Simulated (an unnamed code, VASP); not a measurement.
# FeO in VASP and in the unnamed code

File INCAR:

```
SYSTEM = FeO
ALGO     = Normal         ! electronic algorithm
EDIFF    = 1E-6           ! SCF threshold, eV
ENCUT    = 520            ! plane-wave cutoff, eV
GGA      = RP             ! functional
ISIF     = 2              ! what is computed and relaxed
ISMEAR   = 0              ! smearing method
ISPIN    = 2              ! spin polarisation
LASPH    = .TRUE.         ! aspherical terms in the spheres
LCHARG   = .TRUE.         ! write CHGCAR
LELF     = .TRUE.         ! ELF
LMAXMIX  = 4              ! l up to which the mixer works
LORBIT   = 11             ! projections on sites
LREAL    = .FALSE.        ! projectors in reciprocal space
LVHAR    = .TRUE.       
LWAVE    = .FALSE.        ! write WAVECAR
MAGMOM   = 3 0            ! initial moments
NBANDS   = 18             ! bands
NELM     = 150            ! most SCF steps
PREC     = Accurate       ! precision mode
SIGMA    = 0.05           ! smearing width, eV
```

KPOINTS

```
k-points
0
G
  11 11 11
  0 0 0
```

The input POSCAR:

```
FeO
1.0
    0.0000000000      2.1554000000      2.1554000000
    2.1554000000      0.0000000000      2.1554000000
    2.1554000000      2.1554000000      0.0000000000
Fe O
1 1
Direct
    0.0000000000      0.0000000000      0.0000000000
    0.5000000000      0.5000000000      0.5000000000
```

input.yaml

```yaml
crystal:
  lattice:
    - [0.0, 2.1554, 2.1554]
    - [2.1554, 0.0, 2.1554]
    - [2.1554, 2.1554, 0.0]
  atoms:
    - { symbol: Fe, position: [0.0, 0.0, 0.0], spin: 3.0 }
    - { symbol: O, position: [0.5, 0.5, 0.5] }
kpoints:
  mp_grid: { grid: [11, 11, 11] }
scf:
  occupations: { method: gaussian, width: 0.05 }
hamiltonian:
  xc: rpbe
  pseudopotentials: { kind: all_electron, lapw: { basis_error: 0.001 } }
magnetization:
  spin_polarized: true
output:
  forces: true
  stress: true
  eigenvalues: true
```

Alike in both runs: task single point; functional RPBE; k mesh 11 × 11 × 11; occupations gaussian, width 0.05 eV; collinear spin.

```csv
,VASP,unnamed code
version,VASP 6.6.1,unnamed code
potentials or method,"VASP PAW PBE potentials, release 64 (Fe, O), cutoff 520 eV","all-electron LAPW, scalar-relativistic"
```

VASP gave:

| Property | Result |
| --- | --- |
| gap on the k mesh at the Fermi level (eV) | none |
| pressure (GPa) | 5.3 |
| net moment per atom (μB) | 2.00 |
| size of the moment on the site where the two differ most (μB) | 0.30 |

**Question.** Estimate the unnamed code's values.

**Answer.** gap on the k mesh at the Fermi level (eV): none; pressure (GPa): 5.2; net moment per atom (μB): 2.00; size of the moment on the site where the two differ most (μB): 0.32.

VASP's potentials were made for PBE, not for RPBE. Site moments also hang on the region over which each program counts them. A gap of «none» marks a metal or a gap that the smearing closes. The unnamed code ran all-electron here, and VASP with PAW potentials.

Run times:

|  | VASP | unnamed code |
| --- | --- | --- |
| wall time | not given | 13 s |
| run on | 1 core | 2 threads |
| processor | Intel Xeon 8259CL | Arm Neoverse V1 |
| launch command | `mpirun -np 1 vasp_std > vasp.out` | `dft run input.yaml --threads 2 --pin off --max-ram 6144MiB --backend cpu --events-out ev --progress --plain --runs-dir out` |

Each run was timed once on a host shared with other jobs, which can slow it. A run may also have computed things that aren't shown. The unnamed code was a development build.
